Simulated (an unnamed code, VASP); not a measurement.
# TaSnO: VASP beside the unnamed code

```
Ta Sn O
1.0
    -1.47410    1.47410    5.76929
     1.47410   -1.47410    5.76929
     1.47410    1.47410   -5.76929
Ta Sn O
1 1 1
Direct
  0.71710 0.71710 0.00000
  0.00933 0.00933 0.00000
  0.27357 0.27357 0.00000
```

Change from the starting cell: species swapped into the ZrTiCu type (I4mm, No. 107).

Alike in both runs: functional PBE; k mesh 16 × 16 × 16; occupations gaussian, width 0.1 eV; no spin polarisation.

The unnamed code relaxed the structure, and its values are those at the end. VASP's run is a single point on that final structure, the one shown.

```csv
,VASP,unnamed code
version,VASP 6.6.1,unnamed code
potentials or method,"VASP PAW PBE potentials, release 64 (Ta_pv, Sn_d, O)","scalar-relativistic, plane waves, PAW"
plane-wave cutoff (eV),520,420
valence electrons in the cell,31,33
```

|  | VASP | unnamed code | unnamed code less VASP |
| --- | --- | --- | --- |
| gap on the k mesh at the Fermi level (eV) | none | none | - |
| pressure (GPa) | 0.2 | 0.0 | -0.20 |
| rms of the force components (eV/Å) | 0.008 | 0.000 | -0.0080 |

A gap of «none» marks a metal or a gap that the smearing closes. With one functional, cell and mesh, what is left measures potentials, basis and numerics. VASP's potentials hold 31 valence electrons a cell and the unnamed code's 33, so a difference there can come from the potentials and not from the codes.

Spin-orbit coupling is off throughout.

Run times:

|  | VASP | unnamed code |
| --- | --- | --- |
| wall time | not given | 284 s |
| run on | 1 core | 1 thread |
| processor | Intel Xeon Platinum 8375C (Ice Lake) | Arm Neoverse V2 |
| launch command | `mpirun -np 1 vasp_std > vasp.out` | `dft run input.yaml --threads 1 --pin off --max-ram 2560MiB --backend cpu --events-out ev --progress --plain --runs-dir out` |

Each time is that of a single run on a host shared with other jobs, which can slow it. The unnamed code's time covers its whole relaxation, of 9 steps. The unnamed code was a development build.
